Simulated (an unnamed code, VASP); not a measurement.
# GdMg: VASP beside the unnamed code

```
Gd Mg
1.0
     3.78075    0.00000    0.00000
     0.00000    3.78075    0.00000
     0.00000    0.00000    3.78075
Gd Mg
1 1
Direct
  0.00000 0.00000 0.00000
  0.50000 0.50000 0.50000
```

Alike in both runs: functional PBEsol; k mesh 14 × 14 × 14; occupations fermi-dirac, width 0.05 eV; collinear spin.

The unnamed code relaxed the structure, and its values are those at the end. VASP's run is a single point on that final structure, the one shown.

|  | VASP | unnamed code |
| --- | --- | --- |
| version | VASP 6.6.1 | unnamed code |
| potentials or method | VASP PAW PBE potentials, release 64 (Gd, Mg), cutoff 520 eV | all-electron LAPW, scalar-relativistic |

|  | VASP | unnamed code | unnamed code less VASP |
| --- | --- | --- | --- |
| pressure (GPa) | 0.0 | 0.0 | -0.03 |
| net moment per atom (μB) | 3.79 | 3.79 | -0.001 |
| size of the moment on the site where the two differ most (μB) | 6.95 | 7.36 | +0.409 |

VASP's potentials were made for PBE, not for PBEsol. Site moments also hang on the region over which each program counts them. The unnamed code ran all-electron here, and VASP with PAW potentials.

Spin-orbit coupling is off throughout.

Time and hardware:

|  | VASP | unnamed code |
| --- | --- | --- |
| wall time | not given | 171 s |
| run on | 1 core | 1 thread |
| processor | Intel Xeon (Emerald Rapids) | not recorded |
| launch command | `mpirun -np 1 vasp_std > vasp.out` | `dft run input.yaml --threads 1 --pin off --max-ram 3072MiB --backend cpu --events-out ev --progress --plain --runs-dir out` |

Each time is that of a single run on a host shared with other jobs, which can slow it. The unnamed code's time covers its whole relaxation, of 4 steps. The unnamed code was a development build.
